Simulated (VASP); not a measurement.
Crystal: Ge.

```
Ge
1.0
     1.48805   -2.59469    0.00000
     1.48805    2.59469    0.00000
     0.00000    0.00000    4.72760
Ge
2
Cartesian
  1.4881 -0.8643 1.1819
  1.4881 0.8643 3.5457
```

This isn't the form of Ge at room conditions, which is diamond.

Base run:

| Item | Value |
| --- | --- |
| Program | VASP 6.6.1 |
| Functional | LDA |
| Potentials or basis | VASP PAW LDA potentials, release 64 (Ge_d) |
| Cutoff | 500 eV |
| k mesh | 11 × 11 × 6 |
| Occupations | fermi-dirac, width 0.1 eV |
| Spin | no spin polarisation |

Its results: band gap on the k mesh zero (bands 14 and 15 overlap by 9.24 eV); pressure -1.3 GPa; largest force 0.005 eV/Å.

The run is repeated on the same cell with these changes: k mesh from 11 × 11 × 6 to 7 × 7 × 4. What comes out?

Band gap on the k mesh zero (bands 14 and 15 overlap by 8.29 eV); pressure -0.3 GPa; largest force 0.011 eV/Å.

Caveats: the stress differs along the axes, from -3 to 3 GPa (at least some runs).

Run times: of two timed runs behind this (LDA single point; inputs of 2 atoms), the shorter needed 25 s of wall time and the longer 75 s, on one MPI rank of Intel Xeon 8481C. Launch command: `mpirun -np 1 vasp_std > vasp.out`. The hosts were shared with other jobs, which can slow a run.
